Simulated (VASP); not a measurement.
Set up this calculation in VASP 6.6.1, as the native input.

* Task: G0W0 quasiparticle levels
* Functional: r2SCAN
* Potentials or basis: VASP PAW PBE potentials, release 64 (Y_sv_GW, N_GW)
* Cutoff: 500 eV
* k mesh: 6 × 6 × 2
* Occupations: gaussian, width 0.01 eV
* Spin: no spin polarisation
* Dipole correction: no
* GW scheme: G0W0
* GW iterations: 1
* Cutoff of the response function: 140
* Frequency points: 96
* Empty bands: 225
* Further INCAR settings: ALGO = EVGW0; EDIFF = 1e-08; NBANDS = 241

YN:

```
Y N
1.0
     3.40230    0.00000    0.00000
    -1.70115    2.94648    0.00000
     0.00000    0.00000    5.97160
Y N
2 2
Direct
  0.00000 0.00000 0.00000
  0.00000 0.00000 0.50000
  0.33333 0.66667 0.25000
  0.66667 0.33333 0.75000
```

One way to write it, as run:

POSCAR

```
YN
1.0
    3.4023018343      0.0000000000      0.0000000000
   -1.7011509171      2.9464798199      0.0000000000
    0.0000000000      0.0000000000      5.9716028557
Y N
2 2
Direct
    0.0000000000      0.0000000000      0.0000000000
    0.0000000000      0.0000000000      0.5000000000
    0.3333333333      0.6666666667      0.2500000000
    0.6666666667      0.3333333333      0.7500000000
```

INCAR.step1

```
ALGO = Normal
EDIFF = 1E-8
ENCUT = 500
ISMEAR = 0
LASPH = True
LCHARG = False
LMIXTAU = True
LREAL = False
LWAVE = True
METAGGA = R2SCAN
NELM = 100
PREC = Accurate
SIGMA = 0.01
```

INCAR.step2

```
ALGO = Exact
EDIFF = 1E-8
ENCUT = 500
ISMEAR = 0
ISTART = 1
LASPH = True
LCHARG = False
LMIXTAU = True
LOPTICS = True
LREAL = False
LWAVE = True
METAGGA = R2SCAN
NBANDS = 241
NELM = 1
PREC = Accurate
SIGMA = 0.01
```

INCAR.step3

```
ALGO = EVGW0
EDIFF = 1E-8
ENCUT = 500
ENCUTGW = 140.0
ISMEAR = 0
ISTART = 1
LASPH = True
LCHARG = False
LMIXTAU = True
LREAL = False
LWAVE = False
METAGGA = R2SCAN
NBANDS = 241
NBANDSGW = 24
NELMGW = 1
NOMEGA = 96
OMEGAMAX = 20
PREC = Accurate
PRECFOCK = Fast
SIGMA = 0.01
```

KPOINTS

```
k-points
0
Gamma
  6 6 2
```

Potentials or basis: VASP PAW PBE potentials, release 64 (Y_sv_GW, N_GW).

Run with:

```sh
$ cat potpaw_PBE.64/Y_sv_GW/POTCAR potpaw_PBE.64/N_GW/POTCAR > POTCAR
$ cp INCAR.step1 INCAR
$ mpirun -np 1 vasp_std > vasp.out
$ cp INCAR.step2 INCAR
$ mpirun -np 1 vasp_std > vasp.out
$ cp INCAR.step3 INCAR
$ mpirun -np 1 vasp_std > vasp.out
```

It gave:

- Quasiparticle gap: 0.97 eV
- Least direct quasiparticle gap: 0.97 eV
- Band gap of the starting levels on the mesh: 0.64 eV
- Least direct gap of the starting levels on the mesh: 0.64 eV

Caveat: the k points lie up to 0.53 Å⁻¹ apart; bands, screening cutoff and mesh are small and nothing is extrapolated, so the quasiparticle values aren't converged.

Wall time 41 min on 1 thread of Intel(R) Xeon(R) Platinum 8259CL CPU @ 2.50GHz (Skylake/Cascade Lake), on a shared host, peak memory 0.95 GiB.
